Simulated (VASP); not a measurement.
# ScAl3N4 (P-43m) in VASP: further runs

ScAl3N4 is run at these levels: PBE; tasks: relaxation of cell and atoms, single point.

Everything below comes from runs of VASP 6.6.1. Logs are shortened: lines on timing, memory, paths and dates and some standing lists are left out, and cuts for length are marked.

### Step 1. The cell of the first run

Symmetry: P-43m, No. 215, cubic system. Conventional cell: a = 4.856 Å, b = 4.856 Å, c = 4.856 Å, α = 90.00°, β = 90.00°, γ = 90.00°. Sc (site symmetry -43m) has 4 N at 2.11 Å and 6 Al at 2.43 Å within 2.8 Å. Al (site symmetry -42m) has 4 N at 2.11 Å and 2 Sc at 2.43 Å within 2.8 Å. N (site symmetry 3m) has 3 Al at 2.11 Å and 1 Sc at 2.11 Å within 2.8 Å.

The cell was generated, and may not be a known phase.

### Step 2. Relaxation of cell and atoms, PBE

The input, INCAR:

```
SYSTEM = ScAl3N4
ALGO = Normal ; EDIFF = 1E-7
EDIFFG = -0.08 ; ENCUT = 600
GGA = PE ; GGA_COMPAT = .False.
IBRION = 2 ; ISIF = 3
ISMEAR = 0 ; LASPH = .True.
LCHARG = .False. ; LREAL = .False.
LWAVE = .False. ; NELM = 120
NELMIN = 4 ; NSW = 36
PREC = Accurate ; SIGMA = 0.15
```

The input, KPOINTS:

```
k-points
0
Gamma
  3 3 3
  0 0 0
```

The input, POSCAR:

```
ScAl3N4
1.0
    4.8560139500      0.0000000000      0.0000000000
    0.0000000000      4.8560139500      0.0000000000
    0.0000000000      0.0000000000      4.8560139500
Sc Al N
1 3 4
Direct
    0.0000000000      0.0000000000      0.0000000000
    0.0000000000      0.0000000000      0.5000000000
    0.0000000000      0.5000000000      0.0000000000
    0.5000000000      0.0000000000      0.0000000000
    0.7490473300      0.7490473300      0.2509526700
    0.7490473300      0.2509526700      0.7490473300
    0.2509526700      0.7490473300      0.7490473300
    0.2509526700      0.2509526700      0.2509526700
```

Potentials or basis: VASP PAW PBE potentials, release 64 (Sc_sv, Al, N).

On the command line:

```bash
$ cat potpaw_PBE.64/Sc_sv/POTCAR potpaw_PBE.64/Al/POTCAR potpaw_PBE.64/N/POTCAR > POTCAR
$ mpirun -np 1 vasp_std > vasp.out
```

OUTCAR:

```text
SYSTEM = ScAl3N4
   EDIFF = 1E-7
   EDIFFG = -0.08
   ENCUT = 600
   GGA = PE
   IBRION = 2
   ISIF = 3
   ISMEAR = 0
   LASPH = .True.
   LREAL = .False.
   NELM = 120
   NELMIN = 4
   NSW = 36
   PREC = Accurate

 ion  position               nearest neighbor table
   1  0.000  0.000  0.000-   5 2.11   6 2.11   7 2.11   8 2.11   3 2.43   4 2.43   2 2.43   2 2.43
                             3 2.43   4 2.43
   2  0.000  0.000  0.500-   5 2.11   6 2.11   7 2.11   8 2.11   1 2.43   1 2.43
   3  0.000  0.500  0.000-   5 2.11   6 2.11   7 2.11   8 2.11   1 2.43   1 2.43
   4  0.500  0.000  0.000-   5 2.11   6 2.11   7 2.11   8 2.11   1 2.43   1 2.43
   5  0.749  0.749  0.251-   2 2.11   3 2.11   4 2.11   1 2.11
   6  0.749  0.251  0.749-   2 2.11   3 2.11   4 2.11   1 2.11
   7  0.251  0.749  0.749-   2 2.11   3 2.11   4 2.11   1 2.11
   8  0.251  0.251  0.251-   2 2.11   3 2.11   4 2.11   1 2.11

  LATTYP: Found a simple cubic cell.
 ALAT       =     4.8560139500

  Lattice vectors:

 A1 = (   4.8560139500,   0.0000000000,   0.0000000000)
 A2 = (   0.0000000000,   4.8560139500,   0.0000000000)
 A3 = (   0.0000000000,   0.0000000000,   4.8560139500)

Analysis of symmetry for initial positions (statically):
=====================================================================
 Subroutine PRICEL returns:
 Original cell was already a primitive cell.

 Routine SETGRP: Setting up the symmetry group for a
 simple cubic supercell.

 Subroutine GETGRP returns: Found 24 space group operations
 (whereof 24 operations were pure point group operations)
 out of a pool of 48 trial point group operations.

The static configuration has the point symmetry T_d .

Analysis of symmetry for dynamics (positions and initial velocities):
=====================================================================
 Subroutine PRICEL returns:
 Original cell was already a primitive cell.

 Routine SETGRP: Setting up the symmetry group for a
 simple cubic supercell.

 Subroutine GETGRP returns: Found 24 space group operations
 (whereof 24 operations were pure point group operations)
 out of a pool of 48 trial point group operations.

The dynamic configuration has the point symmetry T_d .

 Subroutine INISYM returns: Found 24 space group operations
 (whereof 24 operations are pure point group operations),
 and found     1 'primitive' translations

----------------------------------------------------------------------------------------

                                     Primitive cell

  volume of cell :     114.5090
[... 70 lines left out ...]
 SYSTEM =  ScAl3N4
   PREC   = accura    normal or accurate (medium, high low for compatibility)
   ISTART =      0    job   : 0-new  1-cont  2-samecut
   ICHARG =      2    charge: 1-file 2-atom 10-const
   ISPIN  =      1    spin polarized calculation?
   LNONCOLLINEAR =      F non collinear calculations
   LSORBIT =      F    spin-orbit coupling
   LASPH  =      T    aspherical Exc in radial PAW
   ENCUT  =  600.0 eV  44.10 Ry    6.64 a.u.   9.70  9.70  9.70*2*pi/ulx,y,z
   NELM   =    120;   NELMIN=  4; NELMDL= -5     # of ELM steps
   EDIFF  = 0.1E-06   stopping-criterion for ELM
   LREAL  =      F    real-space projection
   EDIFFG = -.8E-01   stopping-criterion for IOM
   NSW    =     36    number of steps for IOM
   IBRION =      2    ionic relax: 0-MD 1-quasi-New 2-CG
   NFREE  =      1    steps in history (QN), initial steepest desc. (CG)
   ISIF   =      3    stress and relaxation
   ISYM   =      2    0-nonsym 1-usesym 2-fastsym
   POTIM  = 0.5000    time-step for ionic-motion
   TEBEG  =    0.0;   TEEND  =   0.0 temperature during run
   PSTRESS=    0.0 pullay stress
   NELECT =      40.0000    total number of electrons
   NUPDOWN=      -1.0000    fix difference up-down
   EMIN   =  10.00;   EMAX   =-10.00  energy-range for DOS
   EFERMI =   0.00;   METHOD = LEGACY
   ISMEAR =     0;   SIGMA  =   0.15  broadening in eV -4-tet -1-fermi 0-gaus
   EFERMI_NEDOS =   21; number of points for ismear=-14 and -15
   IALGO  =     38    algorithm
   IMIX   =      4    mixing-type and parameters
     AMIX     =   0.40;   BMIX     =  1.00
     AMIX_MAG =   1.60;   BMIX_MAG =  1.00
  volume/ion in A,a.u.               =      14.31        96.59
  Fermi-wavevector in a.u.,A,eV,Ry     =   1.152962  2.178782 18.086508  1.329321
  Thomas-Fermi vector in A             =   2.289609
   LORBIT       =      0    0 simple, 1 ext, 2 COOP (PROOUT), +10 PAW based schemes
   GGA     = PE    functional components
   LHFCALC =     F    Hartree Fock is set to
   AEXX    =    0.0000 exact exchange contribution
   IVDW    =     0    specifies the selected vdW correction
   LEPSILON=     F    determine dielectric tensor
   LRPA    =     F    only Hartree local field effects (RPA)
 conjugate gradient relaxation of ions
 non-spin polarized calculation
 Gauss-broadening in eV      SIGMA  =   0.15
  energy-cutoff  :      600.00
  volume of cell :      114.51
 maximum number of plane-waves:      3887
 NGX is ok and might be reduce to    40

--------------------------------------- Ionic step        1  -------------------------------------------

 number of electron      39.9999992 magnetization

 Free energy of the ion-electron system (eV)
  ---------------------------------------------------
  ext. energy  EPLUGINS =         0.00000000
  ---------------------------------------------------
  free energy    TOTEN  =       -51.26109512 eV

  energy without entropy =      -51.26109512  energy(sigma->0) =      -51.26109512

------------------------ aborting loop because EDIFF is reached ----------------------------------------

  FORCE on cell =-STRESS in cart. coord.  units (eV):
  Direction    XX          YY          ZZ          XY          YZ          ZX
  --------------------------------------------------------------------------------------
  -------------------------------------------------------------------------------------
  Total       -2.4027500     -2.4027500     -2.4027500      0.0000000     -0.0000000      0.0000000
  in kB      -33.6185814    -33.6185814    -33.6185814      0.0000000     -0.0000000      0.0000000
  external PRESSURE =     -33.6185814 kB  Pullay stress =       0.0000000 kB
[... 281 lines left out ...]
--------------------------------------- Ionic step        8  -------------------------------------------

 number of electron      39.9999999 magnetization

 Free energy of the ion-electron system (eV)
  ---------------------------------------------------
  ext. energy  EPLUGINS =         0.00000000
  ---------------------------------------------------
  free energy    TOTEN  =       -52.64112406 eV

  energy without entropy =      -52.64112406  energy(sigma->0) =      -52.64112406

 E-fermi :   2.9796     XC(G=0):  -9.1794

 val. band max:        2.2280115159   @ k =   0.3333   0.3333   0.0000
 cond. band min:       3.9419890300   @ k =   0.0000   0.0000   0.0000
 fundamental gap:      1.7139775140
 Fermi energy:         2.9795935778

 k-point     1 :       0.0000    0.0000    0.0000
  band No.  band energies     occupation
      1     -43.4202      2.00000
      2     -22.6216      2.00000
      3     -22.6216      2.00000
      4     -22.6216      2.00000
      5     -11.0941      2.00000
      6      -9.4776      2.00000
[... 136 lines left out ...]
  FREE ENERGIE OF THE ION-ELECTRON SYSTEM (eV)
  ---------------------------------------------------
  free  energy   TOTEN  =       -52.6411240634 eV

  energy  without entropy=      -52.6411240634  energy(sigma->0) =      -52.64112406

 reached required accuracy - stopping structural energy minimisation
```

Wall time 3.1 min (1 thread of Intel Xeon 8481C, shared host); peak memory 0.25 GiB.

What came out:

```yaml
Free_energy: -52.6411 eV
Relaxed_volume: 15.23 Å³/atom
Relaxed_cell: a = 4.957 Å, b = 4.957 Å, c = 4.957 Å, α = 90.00°, β = 90.00°, γ = 90.00°
Space_group_after_relaxing_to_0.1_Å: P-43m (No. 215)
Energy_gained_by_relaxing: 172.5 meV/atom
Ionic_steps: 8
Pressure_after_relaxing: 0.1 GPa
Largest_force_after_relaxing: 0.008 eV/Å
Band_gap_on_the_k_mesh: 1.71 eV (least direct gap 1.83 eV)
```

Forces in eV/Å, atoms in the order of the input:
```
Sc   0.000  0.000  0.000
Al   0.000  0.000  0.000
Al   0.000  0.000  0.000
Al   0.000  0.000  0.000
N    0.005  0.005 -0.005
N    0.005 -0.005  0.005
N   -0.005  0.005  0.005
N   -0.005 -0.005 -0.005
```

Step by step:
```tsv
step	energy change (eV)	largest force (eV/Å)	pressure (GPa)	volume (Å³)
1	0.0000	3.4523	-3.36	114.51
2	-0.9837	0.6678	12.13	109.60
3	-1.0593	0.4062	8.18	110.56
4	-1.3752	0.0844	1.18	120.57
5	-1.3785	0.1462	0.47	121.83
6	-1.3784	0.1347	0.60	121.60
7	-1.3782	0.1575	-0.41	122.07
8	-1.3800	0.0084	0.11	121.83
```

Final structure:
```yaml
crystal:
  lattice:
    - [4.95731, 0.00000, 0.00000]
    - [0.00000, 4.95731, 0.00000]
    - [0.00000, 0.00000, 4.95731]
  atoms:
    - { symbol: Sc, position: [0.00000, 0.00000, 0.00000] }
    - { symbol: Al, position: [0.00000, 0.00000, 0.50000] }
    - { symbol: Al, position: [0.00000, 0.50000, 0.00000] }
    - { symbol: Al, position: [0.50000, 0.00000, 0.00000] }
    - { symbol: N, position: [0.77198, 0.77198, 0.22802] }
    - { symbol: N, position: [0.77198, 0.22802, 0.77198] }
    - { symbol: N, position: [0.22802, 0.77198, 0.77198] }
    - { symbol: N, position: [0.22802, 0.22802, 0.22802] }
```

Caveat: the k points lie up to 0.42 Å⁻¹ apart in the final cell; an odd mesh through Γ misses points on the zone boundary, where band edges can lie.

### Step 3. Single point, PBE

This run uses another cell than the first one, of 15.28 Å³/atom.

The input, INCAR:

```
SYSTEM = ScAl3N4
PREC = Accurate
ENCUT = 1330
EDIFF = 1E-6
ISMEAR = 0
SIGMA = 0.15
LREAL = .FALSE.
LASPH = .TRUE.
NELM = 120
ALGO = Normal
ISIF = 2
LWAVE = .FALSE.
LCHARG = .FALSE.
GGA = PE
NBANDS = 30
GGA_COMPAT = .FALSE.
```

The input, KPOINTS:

```
Automatic mesh
0
G
  3 3 3
  0 0 0
```

The input, POSCAR:

```
ScAl3N4
1.0
    4.9625941151      0.0000000000      0.0000000000
    0.0000000000      4.9625941151      0.0000000000
    0.0000000000      0.0000000000      4.9625941151
Sc Al N
1 3 4
Direct
    0.0000000000      0.0000000000      0.0000000000
    0.0000000000      0.0000000000      0.5000000000
    0.0000000000      0.5000000000      0.0000000000
    0.5000000000      0.0000000000      0.0000000000
    0.7724999585      0.7724999585      0.2275000415
    0.7724999585      0.2275000415      0.7724999585
    0.2275000415      0.7724999585      0.7724999585
    0.2275000415      0.2275000415      0.2275000415
```

Potentials or basis: VASP PAW PBE potentials, release 64 (Sc_sv, Al, N_h).

On the command line:

```bash
$ cat potpaw_PBE.64/Sc_sv/POTCAR potpaw_PBE.64/Al/POTCAR potpaw_PBE.64/N_h/POTCAR > POTCAR
$ mpirun -np 1 vasp_std > vasp.out
```

OUTCAR:

```text
SYSTEM = ScAl3N4
   PREC = Accurate
   ENCUT = 1330
   EDIFF = 1E-6
   ISMEAR = 0
   LREAL = .FALSE.
   LASPH = .TRUE.
   NELM = 120
   ISIF = 2
   GGA = PE

 ion  position               nearest neighbor table
   1  0.000  0.000  0.000-   5 1.96   6 1.96   7 1.96   8 1.96   3 2.48   4 2.48   2 2.48   2 2.48
                             3 2.48   4 2.48
   2  0.000  0.000  0.500-   5 2.09   6 2.09   7 2.09   8 2.09   1 2.48   1 2.48
   3  0.000  0.500  0.000-   5 2.09   6 2.09   7 2.09   8 2.09   1 2.48   1 2.48
   4  0.500  0.000  0.000-   5 2.09   6 2.09   7 2.09   8 2.09   1 2.48   1 2.48
   5  0.772  0.772  0.228-   1 1.96   2 2.09   3 2.09   4 2.09
   6  0.772  0.228  0.772-   1 1.96   2 2.09   3 2.09   4 2.09
[... 324 lines left out ...]
  in kB        0.1698756      0.1698756      0.1698756      0.0000000      0.0000000      0.0000000
  external PRESSURE =       0.1698756 kB  Pullay stress =       0.0000000 kB

 VOLUME and BASIS-vectors are now :
 -----------------------------------------------------------------------------
  energy-cutoff  :     1330.00
  volume of cell :      122.22
      direct lattice vectors                 reciprocal lattice vectors
     4.962594115  0.000000000  0.000000000     0.201507513  0.000000000  0.000000000
     0.000000000  4.962594115  0.000000000     0.000000000  0.201507513  0.000000000
     0.000000000  0.000000000  4.962594115     0.000000000  0.000000000  0.201507513

 POSITION                                       TOTAL-FORCE (eV/Angst)
 -----------------------------------------------------------------------------------
      0.00000      0.00000      0.00000        -0.000000     -0.000000      0.000000
      0.00000      0.00000      2.48130         0.000000     -0.000000      0.000000
      0.00000      2.48130      0.00000        -0.000000     -0.000000      0.000000
      2.48130      0.00000      0.00000         0.000000     -0.000000      0.000000
      3.83360      3.83360      1.12899        -0.043528     -0.043528      0.043528
      3.83360      1.12899      3.83360        -0.043528      0.043528     -0.043528
      1.12899      3.83360      3.83360         0.043528     -0.043528     -0.043528
      1.12899      1.12899      1.12899         0.043528      0.043528      0.043528
 -----------------------------------------------------------------------------------
    total drift:                               -0.000000     -0.000000     -0.000000

  FREE ENERGIE OF THE ION-ELECTRON SYSTEM (eV)
  ---------------------------------------------------
  free  energy   TOTEN  =       -52.6938535487 eV

  energy  without entropy=      -52.6938535487  energy(sigma->0) =      -52.69385355
```

OSZICAR:

```text
N       E                     dE             d eps       ncg     rms          rms(c)
DAV:   1     0.511722270942E+03    0.51172E+03   -0.28477E+04   240   0.252E+03
DAV:   2     0.481122799010E+02   -0.46361E+03   -0.44670E+03   240   0.489E+02
DAV:   3    -0.541639036206E+02   -0.10228E+03   -0.97524E+02   394   0.163E+02
DAV:   4    -0.618405757819E+02   -0.76767E+01   -0.76084E+01   368   0.507E+01
DAV:   5    -0.619771179163E+02   -0.13654E+00   -0.13639E+00   302   0.703E+00    0.294E+01
DAV:   6    -0.533832169228E+02    0.85939E+01   -0.44848E+01   360   0.403E+01    0.148E+01
DAV:   7    -0.527703504995E+02    0.61287E+00   -0.61459E+00   416   0.255E+01    0.110E+01
DAV:   8    -0.526894361097E+02    0.80914E-01   -0.44484E-01   344   0.573E+00    0.292E+00
DAV:   9    -0.526897207349E+02   -0.28463E-03   -0.69894E-02   402   0.227E+00    0.586E-01
DAV:  10    -0.526943848181E+02   -0.46641E-02   -0.14785E-02   330   0.932E-01    0.190E-01
DAV:  11    -0.526937427826E+02    0.64204E-03   -0.19972E-03   338   0.377E-01    0.528E-02
DAV:  12    -0.526938649951E+02   -0.12221E-03   -0.80932E-04   316   0.150E-01    0.363E-02
DAV:  13    -0.526938534080E+02    0.11587E-04   -0.83386E-05   362   0.681E-02    0.141E-02
DAV:  14    -0.526938535487E+02   -0.14066E-06   -0.50027E-06   298   0.152E-02
   1 F= -.52693854E+02 E0= -.52693854E+02  d E =-.210867E-14
```

It took 73 s on 1 thread of Intel Xeon Platinum 8259CL at 2.50GHz (Skylake/Cascade Lake), shared host; peak memory 0.5 GiB.

Results:

- Free energy: -52.6939 eV
- Pressure: 0.0 GPa
- Largest force: 0.075 eV/Å
- Band gap on the k mesh: 1.70 eV (least direct gap 1.82 eV)

Forces in eV/Å, atoms in the order of the input:
```
Sc   0.000  0.000  0.000
Al   0.000  0.000  0.000
Al   0.000  0.000  0.000
Al   0.000  0.000  0.000
N   -0.044 -0.044  0.044
N   -0.044  0.044 -0.044
N    0.044 -0.044 -0.044
N    0.044  0.044  0.044
```

Caveat: the k points lie up to 0.42 Å⁻¹ apart; an odd mesh through Γ misses points on the zone boundary, where band edges can lie.

### Step 4. Single point, PBE

This run uses another cell than the first one, of 11.65 Å³/atom.

The input, INCAR:

```
SYSTEM = ScAl3N4
ALGO = Normal
EDIFF = 1E-6
ENCUT = 600
GGA = PE
GGA_COMPAT = .FALSE.
ISIF = 2
ISMEAR = 0
LASPH = .TRUE.
LCHARG = .FALSE.
LREAL = .FALSE.
LWAVE = .FALSE.
NBANDS = 30
NELM = 120
PREC = Accurate
SIGMA = 0.1
```

The input, KPOINTS:

```
k-points
0
G
  4 4 4
  0 0 0
```

The input, POSCAR:

```
ScAl3N4
1.0
    4.5342925319      0.0000000000      0.0000000000
    0.0000000000      4.5342925319      0.0000000000
    0.0000000000      0.0000000000      4.5342925319
Sc Al N
1 3 4
Direct
    0.0000000000      0.0000000000      0.0000000000
    0.5000000000      0.0000000000      0.5000000000
    0.0000000000      0.5000000000      0.5000000000
    0.5000000000      0.5000000000      0.0000000000
    0.7372187337      0.2627812663      0.7372187337
    0.2627812663      0.7372187337      0.7372187337
    0.2627812663      0.2627812663      0.2627812663
    0.7372187337      0.7372187337      0.2627812663
```

Potentials or basis: VASP PAW PBE potentials, release 64 (Sc_sv, Al, N).

On the command line:

```bash
$ cat potpaw_PBE.64/Sc_sv/POTCAR potpaw_PBE.64/Al/POTCAR potpaw_PBE.64/N/POTCAR > POTCAR
$ mpirun -np 1 vasp_std > vasp.out
```

Wall time 54 s (1 thread of Intel Xeon 8481C, shared host); peak memory 0.22 GiB.

Results (log left out):

```
Free energy            : -61.6778 eV
Pressure               : -0.7 GPa
Largest force          : 0.044 eV/Å
Band gap on the k mesh : 3.25 eV (least direct gap 3.67 eV)
```

Forces on the atoms (eV/Å):
```
Sc   0.000  0.000  0.000
Al   0.000  0.000  0.000
Al   0.000  0.000  0.000
Al   0.000  0.000  0.000
N   -0.025  0.025 -0.025
N    0.025 -0.025 -0.025
N    0.025  0.025  0.025
N   -0.025 -0.025  0.025
```

Levels at points of the mesh, in eV from the valence-band top:
| k point | band 16 | band 17 | band 18 | band 19 | band 20 | band 21 | band 22 | band 23 | band 24 | band 25 |
| --- | --- | --- | --- | --- | --- | --- | --- | --- | --- | --- |
| (0.00, 0.00, 0.00) | -1.04 | -1.04 | -0.42 | -0.42 | -0.42 | 3.25 | 3.25 | 3.25 | 3.49 | 4.79 |
| (0.50, 0.00, 0.00) | -1.40 | -1.40 | -0.97 | 0.00 | 0.00 | 4.51 | 4.51 | 4.61 | 5.09 | 5.67 |
| (0.50, 0.50, 0.00) | -0.83 | -0.81 | -0.77 | -0.14 | -0.14 | 4.87 | 5.11 | 5.55 | 6.04 | 6.04 |
| (0.50, 0.50, 0.50) | -0.63 | -0.63 | -0.28 | -0.28 | -0.28 | 5.18 | 5.18 | 5.86 | 5.86 | 5.86 |

### Step 5. Summary

```csv
task,potentials or basis,cell,k mesh,cutoff (eV),smearing,gap on the mesh (eV),pressure (GPa),largest force (eV/Å)
relaxation of cell and atoms,"VASP PAW PBE potentials, release 64 (Sc_sv, Al, N)","relaxed from a = 4.856 Å, 8 atoms, atomic positions A",3 × 3 × 3,600,gaussian 0.15 eV,1.71,0.1,0.01
single point,"VASP PAW PBE potentials, release 64 (Sc_sv, Al, N_h)","a = 4.963 Å, 8 atoms, atomic positions B",3 × 3 × 3,1330,gaussian 0.15 eV,1.70,0.0,0.08
single point,"VASP PAW PBE potentials, release 64 (Sc_sv, Al, N)","a = 4.534 Å, 8 atoms, atomic positions C",4 × 4 × 4,600,gaussian 0.1 eV,3.25,-0.7,0.04
```

Alike in all rows: level PBE; no spin polarisation.

Caveats: some runs use coarse meshes; an odd mesh through Γ misses points on the zone boundary, where band edges can lie (at least some runs).

Absolute energies hang on the potentials; compare differences alone.
